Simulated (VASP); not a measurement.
A run of VASP 6.6.1:

INCAR

```
PREC = Accurate
ENCUT = 520
EDIFF = 1E-6
ISMEAR = 0
SIGMA = 0.05
LREAL = Auto
LASPH = True
NELM = 150
ALGO = Normal
ISIF = 2
LWAVE = False
LCHARG = False
ISPIN = 2
MAGMOM = 0 0 0 0 0 0 0 0 0 0 0 0 0 0 0 0 0 0 0 0 0 0 0 0 0 0 0 0 1 0 0 0 0 0 0
LORBIT = 11
LMAXMIX = 4
GGA = PE
NELECT = 251.0
NBANDS = 152
LUSENCCL = False
```

File KPOINTS:

```
Automatic mesh
0
Gamma
  2 2 1
```

File POSCAR:

```
Si24Mo11
1.0
   -2.2927360000      3.9711350000      6.5797600000
    4.5854720000      0.0000000000      6.5797600000
    4.5854720000      7.9422700000      0.0000000000
Si Mo
24 11
Direct
    0.7528936617      0.0798450696      0.0412412669
    0.0006122838      0.1644087316      0.0805710434
    0.1683843082      0.3310023645      0.2493216877
    0.0783237310      0.7563182735      0.0412902948
    0.1608060112      0.0052411680      0.3364594810
    0.3340862936      0.1648574025      0.9881870159
    0.7338939676      0.0781670618      0.5517960326
   -0.0028419776      0.1655789214      0.5797419315
    0.1701208282      0.3311317531      0.7532439263
    0.0771196339      0.7557916869      0.5406726482
    0.1809624032      0.0050642213      0.8263560627
    0.3361770505      0.1627339466      0.5043910071
    0.2509332120      0.5802424635      0.2898638152
    0.4999031347      0.6653778311      0.3306613372
    0.6625765864      0.8341077014      0.5108121181
    0.5769013008      0.2534474422      0.2906879833
    0.6628092033      0.4980855220      0.5888653930
    0.8289567037      0.6700620804      0.2486202556
    0.2584292928      0.5783068316      0.7914170201
    0.5019993248      0.6819187900      0.8286242077
    0.6615715058      0.8404847842     -0.0062815471
    0.5773355960      0.2354214192      0.7920678820
    0.6635126497      0.5027013661      0.0858199362
    0.8299121267      0.6729775520      0.7449687376
   -0.0006396079      0.4995240157     -0.0006955542
    0.3353666851      0.8322799770      0.0822018904
    0.4163996823      0.4223725344      0.0408299876
   -0.0012119391      0.5011905457      0.4992287186
    0.3286922912      0.8372306191      0.5826154223
    0.4181733223      0.4140794177      0.5399008719
    0.4977962797      0.0006707765      0.2493804519
    0.8292560930      0.3318599956      0.3353471219
    0.9162594314      0.9175062111      0.2896374706
    0.8282682018      0.3318053595      0.8332574556
    0.9162681280      0.9192597631      0.7923972265
```

Potentials or basis: VASP PAW PBE potentials, release 64 (Si, Mo_sv).

Command:

```sh
$ cat potpaw_PBE.64/Si/POTCAR potpaw_PBE.64/Mo_sv/POTCAR > POTCAR
$ mpirun -np 1 vasp_std > vasp.out
```

Hardware: 1 × NVIDIA H100 80GB with 1 thread of AMD EPYC 7R13 Processor (Zen 3) (shared host).

Task: How long does it take, and how much memory?

Result: Wall time 5.2 min on 1 × NVIDIA H100 80GB with 1 thread of AMD EPYC 7R13 Processor (Zen 3) (shared host), peak memory 1.8 GiB. Counts: scf iterations 17, k points 4.
